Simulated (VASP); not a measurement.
# Ga15As16 (a cell with a defect) in VASP: single point with PBE

Aim: the single point of Ga15As16 (a cell with a defect) with PBE.

Program: VASP 6.6.1. These are calculated values, not measurements. Logs are shortened: lines on timing, memory, paths and dates and some standing lists are left out, and cuts for length are marked.

### Step 1. The cell of the first run

The cell holds a defect, 31 atoms: a = 9.812 Å, b = 9.812 Å, c = 9.812 Å, α = 109.47°, β = 109.47°, γ = 109.47°.

### Step 2. Single point, PBE

Contents of INCAR:

```
SYSTEM = Ga15As16
PREC = Accurate
ENCUT = 400
EDIFF = 1E-6
ISMEAR = -1
SIGMA = 0.01
LREAL = Auto
LASPH = .True.
NELM = 120
ALGO = Normal
ISIF = 2
LWAVE = .False.
LCHARG = .True.
GGA = PE
LELF = .True.
LVHAR = .True.
NBANDS = 158
NELECT = 278.0
GGA_COMPAT = .False.
```

Contents of KPOINTS:

```
Automatic mesh
0
Gamma
  1 1 1
  0 0 0
```

Contents of POSCAR:

```
Ga15As16
1.0
   -5.6649742000      5.6649742000     -5.6649742000
    5.6649742000      5.6649742000      5.6649742000
    5.6649742000     -5.6649742000     -5.6649742000
Ga As
15 16
Direct
    0.2509967300      0.2503636292      0.4854072416
   -0.0016080391      0.2349302844      0.7420693107
   -0.0019249867      0.4975498388      0.4957051702
   -0.0019109531      0.7433752302      0.2330752009
    0.2360522666     -0.0021328429      0.7419904048
    0.2522866741      0.4890834278      0.2494051076
    0.2353514690      0.7440259834     -0.0046303830
    0.4983224813     -0.0021594097      0.4956216747
    0.4893231464      0.2510720172      0.2491066067
    0.4979540772      0.4974153280     -0.0048054941
    0.5068279923      0.7595167865      0.7580093657
    0.7446237796     -0.0024813882      0.2330934711
    0.7446653508      0.2347469650     -0.0046294121
    0.7606794573      0.5065692091      0.7582429943
    0.7603506826      0.7597135217      0.5041762591
   -0.0018619679     -0.0028672681      0.7709599101
   -0.0018958604      0.2470196599      0.4933311082
   -0.0017278984      0.4948522096      0.2451722552
   -0.0020047752      0.7735870183     -0.0040069909
    0.2475788857     -0.0026878322      0.4929876821
    0.2222168991      0.2217446109      0.2187889046
    0.2476754440      0.4954966079     -0.0045173198
    0.2463004156      0.7480418887      0.7458940413
    0.4958849592     -0.0025809473      0.2449544254
    0.4962903450      0.2472709408     -0.0043279103
    0.4997343148      0.4988255728      0.7464344674
    0.5005179900      0.7496871742      0.4981268935
    0.7737703377     -0.0029250795     -0.0045568610
    0.7488887593      0.2458792310      0.7460226385
    0.7497585779      0.4995831225      0.4978600785
    0.7484943179      0.7477635114      0.2434817797
```

Potentials or basis: VASP PAW PBE potentials, release 64 (Ga_d, As).

On the command line:

```console
cat potpaw_PBE.64/Ga_d/POTCAR potpaw_PBE.64/As/POTCAR > POTCAR
mpirun -np 1 vasp_gam > vasp.out
```

OUTCAR:

```text
SYSTEM = Ga15As16
   PREC = Accurate
   ENCUT = 400
   EDIFF = 1E-6
   ISMEAR = -1
   LREAL = Auto
   LASPH = .True.
   NELM = 120
   ISIF = 2
   GGA = PE
   NELECT = 278.0

 ion  position               nearest neighbor table
   1  0.251  0.250  0.485-  21 2.44  26 2.48  17 2.50  20 2.50
   2  0.998  0.235  0.742-  16 2.44  17 2.48  22 2.50  29 2.50
   3  0.998  0.498  0.496-  23 2.45  18 2.45  30 2.45  17 2.45
   4  0.998  0.743  0.233-  19 2.44  18 2.48  20 2.50  31 2.50
   5  0.236  0.998  0.742-  16 2.44  20 2.48  25 2.50  23 2.50
   6  0.252  0.489  0.249-  21 2.44  27 2.48  18 2.50  22 2.50
   7  0.235  0.744  0.995-  19 2.44  22 2.48  23 2.50  24 2.50
   8  0.498  0.998  0.496-  29 2.45  20 2.45  24 2.45  27 2.45
   9  0.489  0.251  0.249-  21 2.44  30 2.48  24 2.50  25 2.50
  10  0.498  0.497  0.995-  31 2.45  22 2.45  25 2.45  26 2.45
  11  0.507  0.760  0.758-  28 2.44  23 2.48  27 2.50  26 2.50
  12  0.745  0.998  0.233-  28 2.44  24 2.48  17 2.50  31 2.50
  13  0.745  0.235  0.995-  28 2.44  25 2.48  29 2.50  18 2.50
  14  0.761  0.507  0.758-  19 2.44  29 2.48  30 2.50  26 2.50
  15  0.760  0.760  0.504-  16 2.44  31 2.48  27 2.50  30 2.50
  16  0.998  0.997  0.771-   2 2.44  15 2.44   5 2.44
  17  0.998  0.247  0.493-   3 2.45   2 2.48  12 2.50   1 2.50
  18  0.998  0.495  0.245-   3 2.45   4 2.48  13 2.50   6 2.50
  19  0.998  0.774  0.996-   4 2.44  14 2.44   7 2.44
  20  0.248  0.997  0.493-   8 2.45   5 2.48   4 2.50   1 2.50
  21  0.222  0.222  0.219-   6 2.44   9 2.44   1 2.44
  22  0.248  0.495  0.995-  10 2.45   7 2.48   2 2.50   6 2.50
  23  0.246  0.748  0.746-   3 2.45  11 2.48   7 2.50   5 2.50
  24  0.496  0.997  0.245-   8 2.45  12 2.48   9 2.50   7 2.50
  25  0.496  0.247  0.996-  10 2.45  13 2.48   5 2.50   9 2.50
  26  0.500  0.499  0.746-  10 2.45   1 2.48  14 2.50  11 2.50
  27  0.501  0.750  0.498-   8 2.45   6 2.48  15 2.50  11 2.50
  28  0.774  0.997  0.995-  12 2.44  11 2.44  13 2.44
  29  0.749  0.246  0.746-   8 2.45  14 2.48   2 2.50  13 2.50
  30  0.750  0.500  0.498-   3 2.45   9 2.48  14 2.50  15 2.50
  31  0.748  0.748  0.243-  10 2.45  15 2.48  12 2.50   4 2.50

  LATTYP: Found a body centered cubic cell.
 ALAT       =    11.3299484000

  Lattice vectors:

 A1 = (  -5.6649742000,   5.6649742000,  -5.6649742000)
 A2 = (   5.6649742000,   5.6649742000,   5.6649742000)
 A3 = (   5.6649742000,  -5.6649742000,  -5.6649742000)

Analysis of symmetry for initial positions (statically):
=====================================================================
 Subroutine PRICEL returns:
 Original cell was already a primitive cell.

 Routine SETGRP: Setting up the symmetry group for a
 body centered cubic supercell.

 Subroutine GETGRP returns: Found  1 space group operations
 (whereof  1 operations were pure point group operations)
 out of a pool of 48 trial point group operations.

The static configuration has the point symmetry C_1 .

Analysis of symmetry for dynamics (positions and initial velocities):
=====================================================================
 Subroutine PRICEL returns:
 Original cell was already a primitive cell.

 Routine SETGRP: Setting up the symmetry group for a
 body centered cubic supercell.

 Subroutine GETGRP returns: Found  1 space group operations
 (whereof  1 operations were pure point group operations)
 out of a pool of 48 trial point group operations.

The dynamic configuration has the point symmetry C_1 .

 Subroutine INISYM returns: Found  1 space group operations
 (whereof  1 operations are pure point group operations),
 and found     1 'primitive' translations

----------------------------------------------------------------------------------------

                                     Primitive cell

  volume of cell :     727.1999

  direct lattice vectors                    reciprocal lattice vectors
    -5.664974200  5.664974200 -5.664974200     0.000000000  0.088261655 -0.088261655
     5.664974200  5.664974200  5.664974200     0.088261655  0.088261655  0.000000000
     5.664974200 -5.664974200 -5.664974200     0.088261655  0.000000000 -0.088261655

  length of vectors
     9.812023138  9.812023138  9.812023138     0.124820830  0.124820830  0.124820830

  position of ions in fractional coordinates (direct lattice)
     0.250996730  0.250363629  0.485407242
     0.998391961  0.234930284  0.742069311
     0.998075013  0.497549839  0.495705170
     0.998089047  0.743375230  0.233075201
     0.236052267  0.997867157  0.741990405
     0.252286674  0.489083428  0.249405108
[... 23 lines left out ...]
     0.749758578  0.499583122  0.497860078
     0.748494318  0.747763511  0.243481780

  ion indices of the primitive-cell ions
   primitive index   ion index
                 1           1
                 2           2
                 3           3
                 4           4
                 5           5
                 6           6
[... 23 lines left out ...]
                30          30
                31          31

----------------------------------------------------------------------------------------

 KPOINTS: Automatic mesh

Automatic generation of k-mesh.
 Grid dimensions read from file:
 generate k-points for:    1    1    1

 Generating k-lattice:

  Cartesian coordinates                     Fractional coordinates (reciprocal lattice)
     0.000000000  0.088261655 -0.088261655     1.000000000  0.000000000  0.000000000
     0.088261655  0.088261655  0.000000000     0.000000000  1.000000000  0.000000000
     0.088261655  0.000000000 -0.088261655     0.000000000  0.000000000  1.000000000

  Length of vectors
     0.124820830  0.124820830  0.124820830

  Shift w.r.t. Gamma in fractional coordinates (k-lattice)
     0.000000000  0.000000000  0.000000000

 Subroutine IBZKPT returns following result:
 ===========================================

 Found      1 irreducible k-points:

 Following reciprocal coordinates:
            Coordinates               Weight
  0.000000  0.000000  0.000000      1.000000
   k-points           NKPTS =      1   k-points in BZ     NKDIM =      1   number of bands    NBANDS=    158
   number of dos      NEDOS =    301   number of ions     NIONS =     31
   total plane-waves  NPLWV = 262144
   dimension x,y,z NGX =    64 NGY =   64 NGZ =   64
   dimension x,y,z NGXF=   128 NGYF=  128 NGZF=  128
   ions per type =              15  16
   NGX,Y,Z   is equivalent  to a cutoff of  10.84, 10.84, 10.84 a.u.
   NGXF,Y,Z  is equivalent  to a cutoff of  21.69, 21.69, 21.69 a.u.
 SYSTEM =  Ga15As16
   PREC   = accura    normal or accurate (medium, high low for compatibility)
   ISTART =      0    job   : 0-new  1-cont  2-samecut
   ICHARG =      2    charge: 1-file 2-atom 10-const
   ISPIN  =      1    spin polarized calculation?
   LNONCOLLINEAR =      F non collinear calculations
   LSORBIT =      F    spin-orbit coupling
   LASPH  =      T    aspherical Exc in radial PAW
   ENCUT  =  400.0 eV  29.40 Ry    5.42 a.u.  16.00 16.00 16.00*2*pi/ulx,y,z
   NELM   =    120;   NELMIN=  2; NELMDL= -5     # of ELM steps
   EDIFF  = 0.1E-05   stopping-criterion for ELM
   LREAL  =      T    real-space projection
   EDIFFG = 0.1E-04   stopping-criterion for IOM
   NSW    =      0    number of steps for IOM
   IBRION =     -1    ionic relax: 0-MD 1-quasi-New 2-CG
   NFREE  =      0    steps in history (QN), initial steepest desc. (CG)
   ISIF   =      2    stress and relaxation
   ISYM   =      2    0-nonsym 1-usesym 2-fastsym
   POTIM  = 0.5000    time-step for ionic-motion
   TEBEG  =    0.0;   TEEND  =   0.0 temperature during run
   PSTRESS=    0.0 pullay stress
   NELECT =     278.0000    total number of electrons
   NUPDOWN=      -1.0000    fix difference up-down
   EMIN   =  10.00;   EMAX   =-10.00  energy-range for DOS
   EFERMI =   0.00;   METHOD = LEGACY
   ISMEAR =    -1;   SIGMA  =   0.01  broadening in eV -4-tet -1-fermi 0-gaus
   EFERMI_NEDOS =   21; number of points for ismear=-14 and -15
   IALGO  =     38    algorithm
   IMIX   =      4    mixing-type and parameters
     AMIX     =   0.40;   BMIX     =  1.00
     AMIX_MAG =   1.60;   BMIX_MAG =  1.00
  volume/ion in A,a.u.               =      23.46       158.30
  Fermi-wavevector in a.u.,A,eV,Ry     =   1.188152  2.245281 19.207400  1.411704
  Thomas-Fermi vector in A             =   2.324287
   LORBIT       =      0    0 simple, 1 ext, 2 COOP (PROOUT), +10 PAW based schemes
   GGA     = PE    functional components
   LHFCALC =     F    Hartree Fock is set to
   AEXX    =    0.0000 exact exchange contribution
   IVDW    =     0    specifies the selected vdW correction
   LEPSILON=     F    determine dielectric tensor
   LRPA    =     F    only Hartree local field effects (RPA)
 non-spin polarized calculation
  energy-cutoff  :      400.00
  volume of cell :      727.20
 maximum number of plane-waves:      6558
 NGX is ok and might be reduce to    64
   NGX = 31   NGY = 31   NGZ = 31

 number of electron     278.0000008 magnetization

 Free energy of the ion-electron system (eV)
  ---------------------------------------------------
  ext. energy  EPLUGINS =         0.00000000
  ---------------------------------------------------
  free energy    TOTEN  =      -110.95060765 eV

  energy without entropy =     -110.95060764  energy(sigma->0) =     -110.95060765

 E-fermi :   4.1965     XC(G=0):  -9.4961

 val. band max:        3.9994099320   @ k =   0.0000   0.0000   0.0000
 cond. band min:       4.3836435028   @ k =   0.0000   0.0000   0.0000
 fundamental gap:      0.3842335708
 Fermi energy:         4.1964917536

 k-point     1 :       0.0000    0.0000    0.0000
  band No.  band energies     occupation
      1     -11.3434      2.00000
      2     -11.3432      2.00000
      3     -11.3431      2.00000
      4     -11.3354      2.00000
      5     -11.3353      2.00000
      6     -11.3346      2.00000
[... 143 lines left out ...]
    150       6.2998      0.00000
    151       6.3005      0.00000
 [bands above 151 left out]

------------------------ aborting loop because EDIFF is reached ----------------------------------------

  FORCE on cell =-STRESS in cart. coord.  units (eV):
  Direction    XX          YY          ZZ          XY          YZ          ZX
  --------------------------------------------------------------------------------------
  -------------------------------------------------------------------------------------
  Total       34.6644323     34.7383787     34.6617369      0.0074589     -0.0081988     -0.0059928
  in kB       76.3731801     76.5360999     76.3672416      0.0164336     -0.0180637     -0.0132035
  external PRESSURE =      76.4255072 kB  Pullay stress =       0.0000000 kB

 VOLUME and BASIS-vectors are now :
 -----------------------------------------------------------------------------
  energy-cutoff  :      400.00
  volume of cell :      727.20
      direct lattice vectors                 reciprocal lattice vectors
    -5.664974200  5.664974200 -5.664974200     0.000000000  0.088261655 -0.088261655
     5.664974200  5.664974200  5.664974200     0.088261655  0.088261655  0.000000000
     5.664974200 -5.664974200 -5.664974200     0.088261655  0.000000000 -0.088261655

 POSITION                                       TOTAL-FORCE (eV/Angst)
 -----------------------------------------------------------------------------------
      2.74623      0.09037     -2.75341         0.006628      0.002688     -0.007424
     -0.12119      2.78294     -8.52879        -0.000116     -0.000343      0.001549
     -0.02731      5.66452     -5.64362        -0.004232     -0.001749     -0.000563
     -0.12258      8.54499     -2.76331         0.001195     -0.006033     -0.002975
      8.51902      2.78677      0.11231        -0.001071     -0.004070      0.001509
      2.75432      2.78697     -0.07143         0.001058      0.001724      0.005833
[... 23 lines left out ...]
      1.40313      4.25712     -4.23760         0.000416      0.007416     -0.001422
      1.37518      7.09694     -1.38346         0.000011     -0.000526      0.004156
 -----------------------------------------------------------------------------------
    total drift:                               -0.040470     -0.011878      0.045879

  FREE ENERGIE OF THE ION-ELECTRON SYSTEM (eV)
  ---------------------------------------------------
  free  energy   TOTEN  =      -110.9506076485 eV

  energy  without entropy=     -110.9506076425  energy(sigma->0) =     -110.95060765
```

It took 4.5 min on 1 thread of Intel Xeon (Emerald Rapids), shared host; peak memory 0.53 GiB.

Results:

```yaml
Free_energy: -110.9506 eV
Largest_force: 0.038 eV/Å
```

Forces in eV/Å, atoms in the order of the input:
```
Ga   0.007  0.003 -0.007
Ga   0.000  0.000  0.002
Ga  -0.004 -0.002 -0.001
Ga   0.001 -0.006 -0.003
Ga  -0.001 -0.004  0.002
Ga   0.001  0.002  0.006
Ga   0.001  0.001 -0.003
Ga  -0.002 -0.002  0.001
Ga  -0.005  0.002 -0.001
Ga  -0.002  0.004  0.000
Ga   0.002 -0.002 -0.002
Ga   0.003 -0.007 -0.001
Ga   0.002  0.000  0.000
Ga   0.002 -0.004 -0.002
Ga  -0.005  0.008  0.002
As   0.016 -0.022 -0.026
As  -0.006  0.002  0.004
As   0.001  0.000  0.003
As   0.004  0.015  0.013
As  -0.006  0.009  0.003
As  -0.013 -0.017  0.013
As  -0.003  0.002 -0.007
As   0.007  0.000  0.003
As   0.008 -0.004  0.003
As   0.007 -0.001  0.009
As   0.004 -0.003 -0.005
As   0.001  0.003 -0.005
As  -0.019  0.013 -0.002
As   0.000  0.001 -0.001
As   0.000  0.007 -0.001
As   0.000 -0.001  0.004
```

Levels at points of the mesh, in eV from the Fermi level:
```tsv
k point	band 137	band 138	band 139	band 140	band 141	band 142
(0.00, 0.00, 0.00)	-0.20	-0.20	-0.20	0.19	0.94	0.95
```

Caveat: the k points lie up to 0.78 Å⁻¹ apart; the cell carries a net charge on a neutralising background, which shifts energy and pressure; the cell is charged against a uniform background, so pressure and absolute levels hang on convention.
